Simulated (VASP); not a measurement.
Wanted: the native input for a VASP 6.6.1 run.

```yaml
Task: single point
Functional: PBE
Potentials_or_basis: VASP PAW PBE potentials, release 64 (Cd, I)
Cutoff: 500 eV
k_mesh: 6 × 6 × 4
Occupations: gaussian, width 0.01 eV
Spin: no spin polarisation
Dipole_correction: no
Further_INCAR_settings: ALGO = Normal; EDIFF = 1e-06; NBANDS = 20
```

The structure of CdI2 lies in POSCAR:

```
CdI2
1.0
    4.2440000000      0.0000000000      0.0000000000
   -2.1220000000      3.6754120000      0.0000000000
    0.0000000000      0.0000000000      6.8590000000
Cd I
1 2
Direct
    0.0000000000      0.0000000000      0.0000000000
    0.3333333333      0.6666666667      0.2492000000
    0.6734686252      0.3469372504      0.7508000000
```

One way to write it, as run:

INCAR

```
SYSTEM = CdI2
PREC = Accurate
ENCUT = 500
EDIFF = 1E-6
ISMEAR = 0
SIGMA = 0.01
LREAL = .False.
LASPH = .True.
NELM = 120
ALGO = Normal
ISIF = 2
LWAVE = .False.
LCHARG = .False.
GGA = PE
NBANDS = 20
GGA_COMPAT = .False.
```

KPOINTS

```
Automatic mesh
0
Gamma
  6 6 4
  0 0 0
```

Potentials or basis: VASP PAW PBE potentials, release 64 (Cd, I).

Command:

```sh
$ cat potpaw_PBE.64/Cd/POTCAR potpaw_PBE.64/I/POTCAR > POTCAR
$ mpirun -np 1 vasp_std > vasp.out
```

Results of the run:

* Pressure: 2.0 GPa
* Largest force: 0.166 eV/Å
* Band gap on the k mesh: 2.38 eV, indirect (least direct gap 2.61 eV)

Caveat: spin-orbit coupling is left out, which moves the levels of the heavy elements; this functional lacks dispersion, which binds the layers, so the pressure and a relaxed spacing across them are unreliable.

It took 80 s on 1 thread of AMD EPYC 9R45 (Zen 5), with other jobs on the host, peak memory 0.23 GiB.
